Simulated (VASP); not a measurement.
# Te (P3_121) in VASP: relaxation of volume and atoms at fixed shape with PBEsol

Aim: the relaxation of volume and atoms at fixed shape of Te with PBEsol.

Everything below comes from runs of VASP 6.6.1. Logs are shortened: lines on timing, memory, paths and dates and some standing lists are left out, and cuts for length are marked.

## (1) The cell of the first run

The structure is trigonal, space group P3_121 (No. 152). The conventional cell has a = 4.454 Å, b = 4.454 Å, c = 5.924 Å, α = 90.00°, β = 90.00°, γ = 120.00°. Within 3.8 Å of Te (site symmetry 2) lie 6 Te at 2.86 to 3.47 Å.

## (2) Relaxation of volume and atoms at fixed shape, PBEsol

INCAR reads:

```
ALGO     = Normal         # electronic algorithm
EDIFF    = 1E-7           # SCF threshold, eV
EDIFFG   = -0.03          # ionic threshold
ENCUT    = 500            # plane-wave cutoff, eV
GGA      = PS             # functional
GGA_COMPAT= F            
IBRION   = 2              # ionic algorithm
ISIF     = 8              # what is computed and relaxed
ISMEAR   = -1             # smearing method
LASPH    = T              # aspherical terms in the spheres
LCHARG   = F              # write CHGCAR
LREAL    = F              # projectors in reciprocal space
LWAVE    = F              # write WAVECAR
NELM     = 120            # most SCF steps
NELMIN   = 4            
NSW      = 80             # ionic steps
PREC     = Accurate       # precision mode
SIGMA    = 0.05           # smearing width, eV
```

KPOINTS reads:

```
k-points
0
Gamma
  5 5 4
```

POSCAR reads:

```
Te
1.0
    4.4540000000      0.0000000000      0.0000000000
   -2.2270000000      3.8572771485      0.0000000000
    0.0000000000      0.0000000000      5.9240000000
Te
3
Direct
    0.2690000000      0.0000000000      0.3333333333
    0.0000000000      0.2690000000      0.6666666667
    0.7310000000      0.7310000000      0.0000000000
```

Potentials or basis: VASP PAW PBE potentials, release 64 (Te).

Run with:

```bash
cat potpaw_PBE.64/Te/POTCAR > POTCAR
mpirun -np 1 vasp_std > vasp.out
```

OUTCAR:

```text
EDIFF = 1E-7
   EDIFFG = -0.03
   ENCUT = 500
   GGA = PS
   IBRION = 2
   ISIF = 8
   ISMEAR = -1
   LASPH = T
   LREAL = F
   NELM = 120
   NELMIN = 4
   NSW = 80
   PREC = Accurate

 ion  position               nearest neighbor table
   1  0.269  0.000  0.333-   3 2.86   2 2.86   3 3.47   3 3.47   2 3.47   2 3.47
   2  0.000  0.269  0.667-   3 2.86   1 2.86   3 3.47   3 3.47   1 3.47   1 3.47
   3  0.731  0.731  0.000-   1 2.86   2 2.86   1 3.47   2 3.47   2 3.47   1 3.47

  LATTYP: Found a hexagonal cell.
 ALAT       =     4.4540000000
 C/A-ratio  =     1.3300404131

  Lattice vectors:

 A1 = (   4.4540000000,   0.0000000000,   0.0000000000)
 A2 = (  -2.2270000000,   3.8572771485,   0.0000000000)
 A3 = (   0.0000000000,   0.0000000000,   5.9240000000)

Analysis of symmetry for initial positions (statically):
=====================================================================
 Subroutine PRICEL returns:
 Original cell was already a primitive cell.

 Routine SETGRP: Setting up the symmetry group for a
 hexagonal supercell.

 Subroutine GETGRP returns: Found  6 space group operations
 (whereof  2 operations were pure point group operations)
 out of a pool of 24 trial point group operations.

The static configuration has the point symmetry C_2 .
 The point group associated with its full space group is D_3 .

Analysis of symmetry for dynamics (positions and initial velocities):
=====================================================================
 Subroutine PRICEL returns:
 Original cell was already a primitive cell.

 Routine SETGRP: Setting up the symmetry group for a
 hexagonal supercell.

 Subroutine GETGRP returns: Found  6 space group operations
 (whereof  2 operations were pure point group operations)
 out of a pool of 24 trial point group operations.

The dynamic configuration has the point symmetry C_2 .
 The point group associated with its full space group is D_3 .

 Subroutine INISYM returns: Found  6 space group operations
 (whereof  2 operations are pure point group operations),
 and found     1 'primitive' translations

----------------------------------------------------------------------------------------

                                     Primitive cell

  volume of cell :     101.7762

  direct lattice vectors                    reciprocal lattice vectors
     4.454000000  0.000000000  0.000000000     0.224517288  0.129625117  0.000000000
    -2.227000000  3.857277149  0.000000000     0.000000000  0.259250233  0.000000000
[... 72 lines left out ...]
   ICHARG =      2    charge: 1-file 2-atom 10-const
   ISPIN  =      1    spin polarized calculation?
   LNONCOLLINEAR =      F non collinear calculations
   LSORBIT =      F    spin-orbit coupling
   LASPH  =      T    aspherical Exc in radial PAW
   ENCUT  =  500.0 eV  36.75 Ry    6.06 a.u.   8.12  8.12 10.80*2*pi/ulx,y,z
   NELM   =    120;   NELMIN=  4; NELMDL= -5     # of ELM steps
   EDIFF  = 0.1E-06   stopping-criterion for ELM
   LREAL  =      F    real-space projection
   EDIFFG = -.3E-01   stopping-criterion for IOM
   NSW    =     80    number of steps for IOM
   IBRION =      2    ionic relax: 0-MD 1-quasi-New 2-CG
   NFREE  =      1    steps in history (QN), initial steepest desc. (CG)
   ISIF   =      8    stress and relaxation
   ISYM   =      2    0-nonsym 1-usesym 2-fastsym
   POTIM  = 0.5000    time-step for ionic-motion
   TEBEG  =    0.0;   TEEND  =   0.0 temperature during run
   PSTRESS=    0.0 pullay stress
   NELECT =      18.0000    total number of electrons
   NUPDOWN=      -1.0000    fix difference up-down
   EMIN   =  10.00;   EMAX   =-10.00  energy-range for DOS
   EFERMI =   0.00;   METHOD = LEGACY
   ISMEAR =    -1;   SIGMA  =   0.05  broadening in eV -4-tet -1-fermi 0-gaus
   EFERMI_NEDOS =   21; number of points for ismear=-14 and -15
   IALGO  =     38    algorithm
   IMIX   =      4    mixing-type and parameters
     AMIX     =   0.40;   BMIX     =  1.00
     AMIX_MAG =   1.60;   BMIX_MAG =  1.00
  volume/ion in A,a.u.               =      33.93       228.94
  Fermi-wavevector in a.u.,A,eV,Ry     =   0.918933  1.736531 11.489263  0.844437
  Thomas-Fermi vector in A             =   2.044070
   LORBIT       =      0    0 simple, 1 ext, 2 COOP (PROOUT), +10 PAW based schemes
   GGA     = PS    functional components
   LHFCALC =     F    Hartree Fock is set to
   AEXX    =    0.0000 exact exchange contribution
   IVDW    =     0    specifies the selected vdW correction
   LEPSILON=     F    determine dielectric tensor
   LRPA    =     F    only Hartree local field effects (RPA)
 conjugate gradient relaxation of ions
 non-spin polarized calculation
  energy-cutoff  :      500.00
  volume of cell :      101.78
 maximum number of plane-waves:      2604
   NGX = 17   NGY = 17   NGZ = 21

--------------------------------------- Ionic step        1  -------------------------------------------

 number of electron      18.0000001 magnetization

 Free energy of the ion-electron system (eV)
  ---------------------------------------------------
  ext. energy  EPLUGINS =         0.00000000
  ---------------------------------------------------
  free energy    TOTEN  =       -10.54101398 eV

  energy without entropy =      -10.54069047  energy(sigma->0) =      -10.54085223

------------------------ aborting loop because EDIFF is reached ----------------------------------------

  FORCE on cell =-STRESS in cart. coord.  units (eV):
  Direction    XX          YY          ZZ          XY          YZ          ZX
  --------------------------------------------------------------------------------------
  -------------------------------------------------------------------------------------
  Total       -0.6039173     -0.6039173     -0.3975965      0.0000000     -0.0000000      0.0000000
  in kB       -9.5069653     -9.5069653     -6.2590297      0.0000000     -0.0000000      0.0000000
  external PRESSURE =      -8.4243201 kB  Pullay stress =       0.0000000 kB
[... 246 lines left out ...]
--------------------------------------- Ionic step        8  -------------------------------------------

 number of electron      18.0000001 magnetization

 Free energy of the ion-electron system (eV)
  ---------------------------------------------------
  ext. energy  EPLUGINS =         0.00000000
  ---------------------------------------------------
  free energy    TOTEN  =       -10.56059918 eV

  energy without entropy =      -10.55845856  energy(sigma->0) =      -10.55952887

 E-fermi :   6.4694     XC(G=0):  -9.4162

 val. band max:        6.3192514177   @ k =   0.4000   0.2000   0.5000
 cond. band min:       6.5709564172   @ k =   0.0000   0.0000   0.5000
 fundamental gap:      0.2517049995
 Fermi energy:         6.4693692963

 k-point     1 :       0.0000    0.0000    0.0000
  band No.  band energies     occupation
      1      -7.4982      2.00000
      2      -4.0668      2.00000
      3      -4.0668      2.00000
      4       3.2330      2.00000
      5       3.6386      2.00000
      6       3.6386      2.00000
      7       4.5184      2.00000
      8       4.5184      2.00000
      9       5.2128      2.00000
     10       7.3649      0.00000
     11       7.3649      0.00000
     12       7.8858      0.00000
     13      11.2172      0.00000
[... 284 lines left out ...]
  FREE ENERGIE OF THE ION-ELECTRON SYSTEM (eV)
  ---------------------------------------------------
  free  energy   TOTEN  =       -10.5605991811 eV

  energy  without entropy=      -10.5584585558  energy(sigma->0) =      -10.55952887

 reached required accuracy - stopping structural energy minimisation
```

It took 3.4 min on 1 thread of Intel Xeon 8481C, shared host; peak memory 0.22 GiB.

What came out:

```
Free energy                           : -10.5606 eV
Relaxed volume                        : 32.59 Å³/atom
Relaxed cell                          : a = 4.395 Å, b = 4.395 Å, c = 5.845 Å, α = 90.00°, β = 90.00°, γ = 120.00°
Space group after relaxing (to 0.1 Å) : P3_121 (No. 152)
Energy gained by relaxing             : 6.5 meV/atom
Ionic steps                           : 8
Pressure after relaxing               : 0.0 GPa
Band gap on the k mesh                : 0.25 eV (least direct gap 0.67 eV)
```

Forces on the atoms (eV/Å):
```
Te   0.002  0.000  0.000
Te  -0.001  0.002  0.000
Te  -0.001 -0.002  0.000
```

The path:
```csv
step,energy change (eV),largest force (eV/Å),pressure (GPa),volume (Å³)
1,0.0000,0.1066,-0.84,101.78
2,-0.0068,0.2123,0.34,99.17
3,-0.0069,0.1998,0.19,99.48
4,-0.0124,0.1495,0.16,98.99
5,-0.0194,0.0227,0.15,97.59
6,-0.0195,0.0141,0.16,97.48
7,-0.0192,0.0182,-0.26,98.25
8,-0.0196,0.0021,0.00,97.76
```

Final structure:
```
Te
1.0
     4.39469    0.00000    0.00000
    -2.19735    3.80591    0.00000
     0.00000    0.00000    5.84512
Te
3
Cartesian
  1.2335 0.0000 1.9484
  3.7780 1.0682 3.8967
  1.5806 2.7377 0.0000
```

Caveat: the PAW data sets were made with another functional, which shifts forces and pressure a little; spin-orbit coupling is left out, which moves the levels of the heavy elements.
